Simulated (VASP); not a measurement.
The system is Ni.

```xyz
1
Lattice="0.0000 1.7721 1.7721 1.7721 0.0000 1.7721 1.7721 1.7721 0.0000" Properties=species:S:1:pos:R:3 pbc="T T T"
Ni    0.0000    0.0000    0.0000
```

Base run:

```yaml
Program: VASP 6.6.1
Functional: PBE
Potentials_or_basis: VASP PAW PBE potentials, release 64 (Ni)
Cutoff: 600 eV
k_mesh: 14 × 14 × 14
Occupations: fermi-dirac, width 0.1 eV
Spin: collinear spin, ferromagnetic start
Starting_moments: "[2.0] μB"
```

Its results: pressure -3.8 GPa; net moment 0.61 μB per cell; site moments Ni +0.62 μB.

The run is repeated on the same cell with these changes: occupations from fermi-dirac, width 0.1 eV to fermi-dirac, width 0.01 eV. What comes out?

Pressure -4.6 GPa; net moment 0.59 μB per cell; site moments Ni +0.60 μB.

Caveats: the cell stands under tension.

Of two timed runs behind this (PBE single point), the shorter took 36 s of wall time and the longer 46 s, on one MPI rank of Intel Xeon (Emerald Rapids) or Intel Xeon 8481C. Launch command: `mpirun -np 1 vasp_std > vasp.out`. The hosts were shared with other jobs.
